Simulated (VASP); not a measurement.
Crystal: Ti.

```
CELL_PARAMETERS angstrom
0.00000 2.05648 2.05648
2.05648 0.00000 2.05648
2.05648 2.05648 0.00000
ATOMIC_POSITIONS crystal
Ti 0.00000 0.00000 0.00000
```

Base run:

| Item | Value |
| --- | --- |
| Program | VASP 6.6.1 |
| Functional | LDA |
| Potentials or basis | VASP PAW LDA potentials, release 64 (Ti_sv) |
| Cutoff | 500 eV |
| k mesh | 14 × 14 × 14 |
| Occupations | fermi-dirac, width 0.05 eV |
| Spin | no spin polarisation |

Its results: band gap on the k mesh zero (band 6 reaches 8.81 eV, above the bottom of band 7 at 7.56 eV); pressure -8.8 GPa.

The run is repeated on the same cell with these changes: cutoff from 500 eV to 400 eV; further incar settings from ALGO = Normal; EDIFF = 1e-06; NBANDS = 12 to ALGO = Normal; EDIFF = 1e-08; NBANDS = 12. What comes out?

Band gap on the k mesh zero (band 6 reaches 8.81 eV, above the bottom of band 7 at 7.56 eV); pressure -9.4 GPa.

Run times: two timed runs behind this took 13 s of wall time each, on one MPI rank of Intel Xeon 6975P-C. For example: LDA single point, 13 s. Launch command: `mpirun -np 1 vasp_std > vasp.out`. The hosts were shared with other jobs.
